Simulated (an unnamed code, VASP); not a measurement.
**BN in VASP and in the unnamed code**

The input INCAR:

```
PREC     = Accurate       # precision mode
ENCUT    = 1330           # plane-wave cutoff, eV
EDIFF    = 1E-7           # SCF threshold, eV
ISMEAR   = 0              # smearing method
SIGMA    = 0.01           # smearing width, eV
LREAL    = False          # projectors in reciprocal space
LASPH    = True           # aspherical terms in the spheres
NELM     = 120            # most SCF steps
ALGO     = Normal         # electronic algorithm
ISIF     = 3              # what is computed and relaxed
LWAVE    = False          # write WAVECAR
LCHARG   = False          # write CHGCAR
GGA      = PE             # functional
IBRION   = 2              # ionic algorithm
NSW      = 80             # ionic steps
EDIFFG   = -0.002         # ionic threshold
GGA_COMPAT= False        
NELMIN   = 4
```

KPOINTS

```
regular mesh
0
Gamma
  12 12 4
```

POSCAR

```
BN
1.0
    2.5040000000      0.0000000000      0.0000000000
   -1.2520000000      2.1685276111      0.0000000000
    0.0000000000      0.0000000000      6.6610000000
B N
2 2
Direct
    0.3333333333      0.6666666667      0.2500000000
    0.6666666667      0.3333333333      0.7500000000
    0.6666666667      0.3333333333      0.2500000000
    0.3333333333      0.6666666667      0.7500000000
```

Input for the unnamed code:

```yaml
crystal:
  lattice:
    - [2.504, 0.0, 0.0]
    - [-1.252, 2.1685276111, 0.0]
    - [0.0, 0.0, 6.661]
  atoms:
    - { symbol: B, position: [0.3333333333, 0.6666666667, 0.25] }
    - { symbol: "N", position: [0.6666666667, 0.3333333333, 0.25] }
    - { symbol: "N", position: [0.3333333333, 0.6666666667, 0.75] }
    - { symbol: B, position: [0.6666666667, 0.3333333333, 0.75] }
scf:
  occupations: { method: fixed }
output:
  forces: true
  stress: true
  eigenvalues: true
  write_density: true
  write_potential: true
  elf: true
  volumetric_format: npy
hamiltonian:
  xc: pbe
kpoints:
  mp_grid: { grid: [12, 12, 4] }
basis:
  ecutwfc: 560
relax:
  f_tol: 0.002
  max_steps: 60
  cell: { stress_tol: 0.005 }
```

Alike in both runs: task relaxation of cell and atoms; functional PBE; k mesh 12 × 12 × 4; no spin polarisation.

|  | VASP | unnamed code |
| --- | --- | --- |
| version | VASP 6.6.1 | unnamed code |
| potentials or method | VASP PAW PBE potentials, release 64 (B_h, N_h) | scalar-relativistic, plane waves, PAW |
| plane-wave cutoff (eV) | 1330 | 560 |
| occupations | gaussian, width 0.01 eV | fixed |
| valence electrons in the cell | 16 | 16 |

VASP gave:

- gap on the k mesh at the Fermi level, each at its own relaxed structure (eV): 4.47
- relaxed volume (Å³/atom): 11.05

Estimate the unnamed code's values.

gap on the k mesh at the Fermi level, each at its own relaxed structure (eV): 4.35; relaxed volume (Å³/atom): 11.71.

One of these differences is far larger than is usual between the two programs; its cause wasn't traced.

Noted on VASP's run: the volume moved by over 15 %.

Cost of the runs:

|  | VASP | unnamed code |
| --- | --- | --- |
| wall time | not given | 18 s |
| run on | 1 core | 4 threads |
| processor | Intel Xeon Platinum 8259CL (Skylake/Cascade Lake) | Intel Xeon Platinum 8375C (Ice Lake) |
| launch command | `mpirun -np 1 vasp_std > vasp.out` | `dft run input.yaml --threads 4 --pin off --max-ram 8192MiB --backend cpu --events-out ev --progress --plain --runs-dir out` |

Each run was timed once on a host shared with other jobs, which can slow it. The unnamed code's time covers its whole relaxation, of 18 steps. The unnamed code was a development build. These times show the scale of the cost.
